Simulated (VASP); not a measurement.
# Li8Nb8O25 (a cell with a defect) in VASP: a series of runs, part 2 of 2

VASP 6.6.1.

### Step 3. Electric field gradients, PBE, collinear spin

The input, INCAR:

```
  ALGO = Normal
  EDIFF = 1E-8
  ENCUT = 520
  GGA = PE
  ISIF = 2
  ISMEAR = -1
  ISPIN = 2
  LASPH = T
  LCHARG = F
  LEFG = T
  LMAXMIX = 4
  LORBIT = 11
  LREAL = Auto
  LUSENCCL = F
  LWAVE = F
  MAGMOM = 0 0 0 0 0 0 0 0 -0.01 0 0 0 0 -0.01 0 0 0 0.02 0 0 0 0 0 0.01 0 0 0 0 0.01 0 0.09 0.25 0.02 0.01 0 0 0 0 0.01 0 0.35
  NBANDS = 169
  NELECT = 277.0
  NELM = 150
  NUPDOWN = 1.0
  PREC = Accurate
  SIGMA = 0.01
```

The input, KPOINTS:

```
Automatic mesh
0
Gamma
  2 2 2
  0.5 0.5 0.5
```

The input, POSCAR:

```
Li8Nb8O25
1.0
    2.5949501352      1.4981951591      4.6722232478
   -5.1899002704      2.9963903182      9.3444464955
    0.0000000000     -5.9927806363      9.3444464955
Li Nb O
8 8 25
Direct
    0.7780746761      0.3210853373      0.3513137704
    0.2049797607      0.1175055813      0.1115724062
    0.7026250463      0.3574778191      0.8710782030
    0.2146110675      0.1072612680      0.6091981138
    0.7411194177      0.8584784137      0.3638785748
    0.2333557524      0.6054267252      0.1125295330
    0.7210757283      0.8571626631      0.8555829951
    0.1818367232      0.6222135035      0.6221939752
    0.9599626992      0.4955963989      0.5111563288
    0.5018421156      0.2467078874      0.2517213311
    0.9988832486      0.4990149729      1.0006778963
    0.4867149209      0.2525930095      0.7469859831
    1.0011195220      0.9923054406      0.5050951409
    0.5262282879      0.7745066220      0.2291121179
    1.0151443692      1.0064631597      0.9906677900
    0.4885326014      0.7485659574      0.7549600513
    0.2572894284      0.3257990647      0.4458312577
    0.6435207493      0.4418112267      0.1451908232
    0.8869131334      0.1356514290      0.3246478462
    0.3852727526      0.0705638079      0.3917507228
    0.7825362620      0.1930585191      0.0716571907
    0.1558663014      0.3867971704      0.1881162337
    0.2700248419      0.3220097440      0.9423539401
    0.5945997647      0.4526474406      0.6413956407
    0.8810056386      0.1422864877      0.8205920655
    0.3886478820      0.0685521431      0.8874401265
    0.7704944493      0.1922946861      0.5736852236
    0.1256130159      0.3841861090      0.6939028211
    0.2818270816      0.8180733458      0.4462703773
    0.6344586988      0.9525237561      0.1385631230
    0.9059457384      0.6504117374      0.3192417751
    0.3084424923      0.6000567490      0.4068096771
    0.7816444724      0.7043931415      0.0618358538
    0.1523220910      0.8937906735      0.1892294900
    0.2695456969      0.8218685699      0.9467639207
    0.6395427234      0.9407438840      0.6409534415
    0.8772813294      0.6402219026      0.8251503365
    0.3857409248      0.5681285153      0.8918934769
    0.7671053364      0.6893887410      0.5789295845
    0.1333712475      0.8893279204      0.6965787872
    0.6154977422      0.5240181533      0.3506000604
```

Potentials or basis: VASP PAW PBE potentials, release 64 (Li_sv, Nb_sv, O).

The run is started by

```
$ cat potpaw_PBE.64/Li_sv/POTCAR potpaw_PBE.64/Nb_sv/POTCAR potpaw_PBE.64/O/POTCAR > POTCAR
$ mpirun -np 1 vasp_std > vasp.out
```

OUTCAR:

```text
EDIFF = 1E-8
   ENCUT = 520
   GGA = PE
   ISIF = 2
   ISMEAR = -1
   ISPIN = 2
   LASPH = T
   LORBIT = 11
   LREAL = Auto
   NELECT = 277.0
   NELM = 150
   NUPDOWN = 1.0
   PREC = Accurate

 ion  position               nearest neighbor table
   1  0.778  0.321  0.351-  41 1.89  19 1.94  27 2.03  22 2.04  18 2.22
   2  0.205  0.118  0.112-  23 2.04  19 2.05  30 2.10  21 2.22  34 2.26
   3  0.703  0.357  0.871-  21 2.03  38 2.03  28 2.10  23 2.26  25 2.28
   4  0.215  0.107  0.609-  36 2.10  25 2.10  17 2.11  20 2.23  40 2.26  27 2.28
   5  0.741  0.858  0.364-  39 2.07  34 2.07  20 2.11  31 2.19
   6  0.233  0.605  0.113-  18 2.04  35 2.09  31 2.10
   7  0.721  0.857  0.856-  33 2.02  40 2.04  26 2.09  37 2.21  36 2.23
   8  0.182  0.622  0.622-  37 1.95  24 2.02  29 2.05  32 2.20  39 2.23
   9  0.960  0.496  0.511-  24 1.86  17 1.87  31 1.90  28 2.12  39 2.16  32 2.22
  10  0.502  0.247  0.252-  20 1.88  22 1.88  21 1.89  19 2.15  18 2.17  17 2.18
  11  0.999  0.499  0.001-  23 1.88  37 1.89  18 1.89  22 2.13  38 2.13  33 2.20
  12  0.487  0.253  0.747-  27 1.87  28 1.89  26 1.90  24 2.11  23 2.16  25 2.20
  13  0.001  0.992  0.505-  29 1.87  36 1.88  19 1.91  40 2.11  20 2.17  27 2.18
  14  0.526  0.775  0.229-  33 1.87  34 1.88  30 1.92  32 2.18  41 2.19  29 2.19  31 2.21
  15  0.015  0.006  0.991-  25 1.87  35 1.88  30 1.98  26 2.03  21 2.13  34 2.17
  16  0.489  0.749  0.755-  38 1.88  39 1.88  40 1.89  35 2.14  37 2.15  36 2.15
  17  0.257  0.326  0.446-   9 1.87   4 2.11  10 2.18
  18  0.644  0.442  0.145-  11 1.89   6 2.04  10 2.17   1 2.22
  19  0.887  0.136  0.325-  13 1.91   1 1.94   2 2.05  10 2.15
  20  0.385  0.071  0.392-  10 1.88   5 2.11  13 2.17   4 2.23
  21  0.783  0.193  0.072-  10 1.89   3 2.03  15 2.13   2 2.22
  22  0.156  0.387  0.188-  10 1.88   1 2.04  11 2.13
  23  0.270  0.322  0.942-  11 1.88   2 2.04  12 2.16   3 2.26
  24  0.595  0.453  0.641-   9 1.86   8 2.02  12 2.11
  25  0.881  0.142  0.821-  15 1.87   4 2.10  12 2.20   3 2.28
  26  0.389  0.069  0.887-  12 1.90  15 2.03   7 2.09
  27  0.770  0.192  0.574-  12 1.87   1 2.03  13 2.18   4 2.28
  28  0.126  0.384  0.694-  12 1.89   3 2.10   9 2.12
  29  0.282  0.818  0.446-  13 1.87   8 2.05  14 2.19
  30  0.634  0.953  0.139-  14 1.92  15 1.98   2 2.10
  31  0.906  0.650  0.319-   9 1.90   6 2.10   5 2.19  14 2.21
  32  0.308  0.600  0.407-  41 1.34  14 2.18   8 2.20   9 2.22
  33  0.782  0.704  0.062-  14 1.87   7 2.02  11 2.20
  34  0.152  0.894  0.189-  14 1.88   5 2.07  15 2.17   2 2.26
  35  0.270  0.822  0.947-  15 1.88   6 2.09  16 2.14
  36  0.640  0.941  0.641-  13 1.88   4 2.10  16 2.15   7 2.23
  37  0.877  0.640  0.825-  11 1.89   8 1.95  16 2.15   7 2.21
  38  0.386  0.568  0.892-  16 1.88   3 2.03  11 2.13
  39  0.767  0.689  0.579-  16 1.88   5 2.07   9 2.16   8 2.23
  40  0.133  0.889  0.697-  16 1.89   7 2.04  13 2.11   4 2.26
  41  0.615  0.524  0.351-  32 1.34   1 1.89  14 2.19

  LATTYP: Found a base centered monoclinic cell.
 ALAT       =    15.1977748150
 B/A-ratio  =     0.6829815988
 C/A-ratio  =     0.3652177897
 COS(beta)  =    -0.0918250334

  Lattice vectors:

 A1 = (   7.7848504056,  -1.4981951591,  -4.6722232477)
 A2 = (   2.5949501352,   7.4909757954,  -4.6722232477)
 A3 = (   2.5949501352,   1.4981951591,   4.6722232478)

[... 1481 lines left out ...]

------------------------ aborting loop because EDIFF is reached ----------------------------------------

  FORCE on cell =-STRESS in cart. coord.  units (eV):
  Direction    XX          YY          ZZ          XY          YZ          ZX
  --------------------------------------------------------------------------------------
  -------------------------------------------------------------------------------------
  Total       -4.9986839      0.6402277     -4.3547448      1.4963026      4.1700033     -0.4922322
  in kB      -18.3710518      2.3529506    -16.0044613      5.4991781     15.3255032     -1.8090408
  external PRESSURE =     -10.6741875 kB  Pullay stress =       0.0000000 kB

 VOLUME and BASIS-vectors are now :
 -----------------------------------------------------------------------------
  energy-cutoff  :      520.00
  volume of cell :      435.95
      direct lattice vectors                 reciprocal lattice vectors
     2.594950135  1.498195159  4.672223248     0.192681930  0.111244964  0.071343623
    -5.189900270  2.996390318  9.344446495    -0.096340965  0.055622482  0.035671811
     0.000000000 -5.992780636  9.344446495    -0.000000000 -0.111244964  0.035671811

 POSITION                                       TOTAL-FORCE (eV/Angst)
 -----------------------------------------------------------------------------------
      0.35266      0.02246      9.91854        -0.000409     -0.004684      0.007734
     -0.07793     -0.00944      3.09832        -0.003109      0.009773     -0.000898
     -0.03200     -3.09637     14.76300         0.008392     -0.003690     -0.011516
      0.00023     -3.00786      7.69763         0.003316      0.007751     -0.000339
     -2.53225      1.50203     14.88492         0.003302     -0.006426     -0.002091
     -2.53656      1.48934      7.79919        -0.003189     -0.001567     -0.005798
[... 33 lines left out ...]
     -4.26943     -1.30985     15.44256         0.021788      0.006165     -0.008130
     -1.12242      0.39123     11.04857         0.401719      0.218034      0.073775
 -----------------------------------------------------------------------------------
    total drift:                               -0.000392      0.000409     -0.002169

  FREE ENERGIE OF THE ION-ELECTRON SYSTEM (eV)
  ---------------------------------------------------
  free  energy   TOTEN  =      -327.8706257988 eV

  energy  without entropy=     -327.8706257988  energy(sigma->0) =     -327.87062580

 Electric field gradients (V/A^2)
---------------------------------------------------------------------
 ion       V_xx      V_yy      V_zz      V_xy      V_xz      V_yz
---------------------------------------------------------------------
   1       0.519    -0.475    -0.044    -0.205     0.178     0.272
   2       0.141    -0.390     0.249     0.042    -0.116    -0.145
   3      -0.210    -0.049     0.260     0.031     0.125    -0.150
   4      -0.214    -0.103     0.317    -0.048     0.030     0.008
   5      -0.315    -0.357     0.672    -0.096     0.282    -0.076
   6      -0.182    -0.017     0.199     0.095     0.128     0.115
[... 33 lines left out ...]
  40     -11.248     3.478     7.770    -9.698    12.762    -2.582
  41     122.374   -65.419   -56.956   158.691    77.671   -39.296
---------------------------------------------------------------------

 Electric field gradients after diagonalization (V/A^2)
 (convention: |V_zz| > |V_xx| > |V_yy|)
----------------------------------------------------------------------
 ion       V_xx      V_yy      V_zz     asymmetry (V_yy - V_xx)/ V_zz
----------------------------------------------------------------------
   1       0.587     0.078    -0.665       0.765
   2       0.352     0.071    -0.422       0.666
   3      -0.265    -0.075     0.340       0.557
   4      -0.234    -0.085     0.319       0.467
   5      -0.452    -0.304     0.756       0.195
   6      -0.239    -0.060     0.299       0.599
[... 33 lines left out ...]
  40      17.690     2.485   -20.175       0.754
  41    -195.563   -26.014   221.577       0.765
----------------------------------------------------------------------

           NMR quadrupolar parameters

 Cq : quadrupolar parameter    Cq=e*Q*V_zz/h
 eta: asymmetry parameters     (V_yy - V_xx)/ V_zz
 Q  : nuclear electric quadrupole moment in mb (millibarn)
----------------------------------------------------------------------
 ion       Cq(MHz)       eta       Q (mb)
----------------------------------------------------------------------
   1      -0.002       0.765       1.000
   2      -0.001       0.666       1.000
   3       0.001       0.557       1.000
   4       0.001       0.467       1.000
   5       0.002       0.195       1.000
   6       0.001       0.599       1.000
[... 33 lines left out ...]
  40      -0.049       0.754       1.000
  41       0.536       0.765       1.000
----------------------------------------------------------------------

 total charge

# of ion       s       p       d       tot
------------------------------------------
    1        2.023   0.060   0.000   2.083
    2        2.013   0.045   0.000   2.058
    3        2.013   0.045   0.000   2.058
    4        2.011   0.042   0.000   2.053
    5        2.011   0.041   0.000   2.052
    6        2.012   0.042   0.000   2.054
[... 33 lines left out ...]
   40        1.569   3.499   0.000   5.069
   41        1.610   3.323   0.000   4.933
--------------------------------------------------
tot         73.124 136.443  16.670 226.237

 magnetization (x)

# of ion       s       p       d       tot
------------------------------------------
    1       -0.000  -0.000   0.000  -0.000
    2        0.000   0.000   0.000   0.000
    3       -0.000   0.000   0.000   0.000
    4       -0.000  -0.000   0.000  -0.000
    5        0.000   0.000   0.000   0.000
    6       -0.000  -0.000   0.000  -0.000
[... 33 lines left out ...]
   40        0.000   0.001   0.000   0.001
   41        0.006   0.408   0.000   0.414
--------------------------------------------------
tot          0.013   0.857  -0.022   0.848
```

Run time: 2.9 min. Hardware: 1 × NVIDIA H100 80GB with 1 thread of Intel Xeon 8481C, shared host; peak memory 1.7 GiB.

What came out:

| Property | Result |
| --- | --- |
| Free energy | -327.8706 eV |
| Largest force | 0.511 eV/Å |
| Net moment | 1.00 μB per cell |
| Site moments | Li -0.00, +0.00 (each value once); Nb -0.01, -0.00, +0.00 (each value once); O +0.00, +0.02, +0.01, -0.00, +0.08, +0.29, +0.41 (each value once) μB |
| Largest electric field gradient by atom | Li -0.7, -0.4, +0.3, +0.8, -0.2, +0.6 (each value once); Nb +83.1, +38.2, +41.1, +40.9, +35.0, -63.3, -33.3, +27.9; O -20.5, -20.0, +22.4, -18.8, +17.8, -18.6, +17.3, -16.3, +16.9, +17.0, +19.1, -24.0, -17.1, +20.3, +29.9, +214.6, -10.2, +22.5, -22.3, -18.4, +20.6, +18.6, +21.3, -20.2, +221.6 V/Å² |
| Valence electrons inside the program's atomic spheres | Li 2.08, 2.06, 2.05 (each value once); Nb 10.47, 10.42, 10.41, 10.43, 10.44, 10.39 (each value once); O 5.05, 5.06, 5.07, 5.08, 5.04, 4.99, 4.93 (each value once) |

Forces in eV/Å, atoms in the order of the input:
```
Li   0.000 -0.005  0.008
Li  -0.003  0.010 -0.001
Li   0.008 -0.004 -0.012
Li   0.003  0.008  0.000
Li   0.003 -0.006 -0.002
Li  -0.003 -0.002 -0.006
Li  -0.002 -0.005 -0.009
Li  -0.002  0.010 -0.014
Nb   0.043 -0.022  0.079
Nb   0.039  0.012  0.046
Nb   0.041 -0.003  0.016
Nb   0.014 -0.020  0.055
Nb   0.021  0.009 -0.006
Nb   0.024  0.016  0.019
Nb   0.055  0.006  0.000
Nb   0.041  0.042  0.064
O    0.004 -0.013  0.022
O    0.013  0.005 -0.033
O   -0.022 -0.026 -0.019
O   -0.039 -0.010 -0.015
O   -0.028  0.005  0.020
O   -0.001  0.011 -0.037
O   -0.016 -0.023  0.022
O    0.016  0.058 -0.028
O   -0.017 -0.021 -0.010
O   -0.050 -0.027 -0.053
O    0.023  0.026  0.021
O   -0.006  0.016 -0.037
O    0.008  0.002  0.018
O    0.015  0.021 -0.012
O   -0.030 -0.017 -0.001
O   -0.430 -0.247 -0.122
O   -0.002 -0.001  0.020
O   -0.014  0.021 -0.014
O   -0.020 -0.004  0.007
O    0.011  0.003 -0.026
O   -0.056 -0.029 -0.034
O   -0.038 -0.022 -0.015
O   -0.026  0.003  0.024
O    0.022  0.006 -0.008
O    0.402  0.218  0.074
```

Electric field gradients, principal values (V/Å²):
| atom | least | middle | greatest (by size) |
| --- | --- | --- | --- |
| 1 Li | 0.078 | 0.587 | -0.665 |
| 2 Li | 0.071 | 0.352 | -0.422 |
| 3 Li | -0.075 | -0.265 | 0.340 |
| 4 Li | -0.085 | -0.234 | 0.319 |
| 5 Li | -0.304 | -0.452 | 0.756 |
| 6 Li | -0.060 | -0.239 | 0.299 |
| 7 Li | 0.013 | 0.159 | -0.173 |
| 8 Li | -0.114 | -0.493 | 0.607 |
| 9 Nb | -38.000 | -45.086 | 83.086 |
| 10 Nb | -8.404 | -29.843 | 38.247 |
| 11 Nb | -10.818 | -30.314 | 41.132 |
| 12 Nb | -14.884 | -25.971 | 40.855 |
| 13 Nb | -14.137 | -20.869 | 35.007 |
| 14 Nb | 2.615 | 60.666 | -63.281 |
| 15 Nb | 9.838 | 23.476 | -33.314 |
| 16 Nb | -6.444 | -21.426 | 27.870 |
| 17 O | 2.098 | 18.397 | -20.495 |
| 18 O | 1.115 | 18.894 | -20.008 |
| 19 O | -2.377 | -20.033 | 22.410 |
| 20 O | 2.566 | 16.257 | -18.823 |
| 21 O | -2.618 | -15.174 | 17.792 |
| 22 O | 1.678 | 16.909 | -18.587 |
| 23 O | -0.789 | -16.507 | 17.296 |
| 24 O | 1.852 | 14.494 | -16.346 |
| 25 O | -4.331 | -12.542 | 16.874 |
| 26 O | -1.406 | -15.611 | 17.018 |
| 27 O | -0.843 | -18.281 | 19.125 |
| 28 O | 2.047 | 21.969 | -24.016 |
| 29 O | 1.877 | 15.224 | -17.101 |
| 30 O | -1.153 | -19.145 | 20.298 |
| 31 O | -10.807 | -19.092 | 29.899 |
| 32 O | -59.054 | -155.569 | 214.623 |
| 33 O | 0.111 | 10.095 | -10.206 |
| 34 O | -4.908 | -17.558 | 22.465 |
| 35 O | 6.752 | 15.554 | -22.306 |
| 36 O | 2.708 | 15.647 | -18.355 |
| 37 O | -2.225 | -18.411 | 20.635 |
| 38 O | -0.037 | -18.576 | 18.613 |
| 39 O | -0.863 | -20.462 | 21.325 |
| 40 O | 2.485 | 17.690 | -20.175 |
| 41 O | -26.014 | -195.563 | 221.577 |

Caveat: the k points lie up to 0.57 Å⁻¹ apart; the cell carries a net charge on a neutralising background, which shifts energy and pressure; the cell is charged against a uniform background, so pressure and absolute levels hang on convention; the cutoff is under 1.25 times the usual one of these potentials, so pressure, stress and relaxed cells hold a basis-set (Pulay) error; without QUAD_EFG the Cq values of the log hold for a quadrupole moment of 1 mb, not for the nuclei; the total moment is fixed, so each spin has its own Fermi level and the state may be an excited one.
